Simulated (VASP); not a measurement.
Here is a VASP 6.6.1 calculation.

Contents of INCAR:

```
  ALGO = Normal
  EDIFF = 1E-6
  ENCUT = 500
  GGA = PS
  GGA_COMPAT = F
  ISIF = 2
  ISMEAR = -1
  LASPH = T
  LCHARG = T
  LMAXMIX = 4
  LORBIT = 11
  LORBMOM = T
  LREAL = F
  LSORBIT = T
  LVHAR = T
  LWAVE = F
  MAGMOM = 0 0 0 0 0 0
  NBANDS = 30
  NELM = 200
  PREC = Accurate
  SIGMA = 0.01
```

File KPOINTS:

```
k-points
0
Gamma
  6 6 6
```

POSCAR

```
AgBr
1.0
    0.0000000000      2.8376895004      2.8376895004
    2.8376895004      0.0000000000      2.8376895004
    2.8376895004      2.8376895004      0.0000000000
Ag Br
1 1
Direct
   -0.0017619969     -0.0017619969     -0.0017619969
    0.5000000000      0.5000000000      0.5000000000
```

Potentials or basis: VASP PAW PBE potentials, release 64 (Ag, Br).

Run with:

```bash
$ cat potpaw_PBE.64/Ag/POTCAR potpaw_PBE.64/Br/POTCAR > POTCAR
$ mpirun -np 1 vasp_ncl > vasp.out
```

**Question.** Estimate the largest force.

**Answer.** 0.022 eV/Å.

**Question.** What does it give for the pressure?

**Answer.** 0.0 GPa.

**Question.** Estimate the net moment.

**Answer.** 0.00 μB per cell.

Forces on the atoms (eV/Å):
```
Ag   0.013  0.013  0.013
Br  -0.013 -0.013 -0.013
```

Caveat: the cell differs from its parent crystal (-0.01, -0.01] A); the PAW data sets were made with another functional, which shifts forces and pressure a little.

Time and hardware: the PBEsol single point with spin-orbit coupling behind this (2 atoms in its input) took 1.9 min of wall time on one MPI rank of AMD EPYC 7R13 (Zen 3). The host was shared with other jobs, which can slow a run.
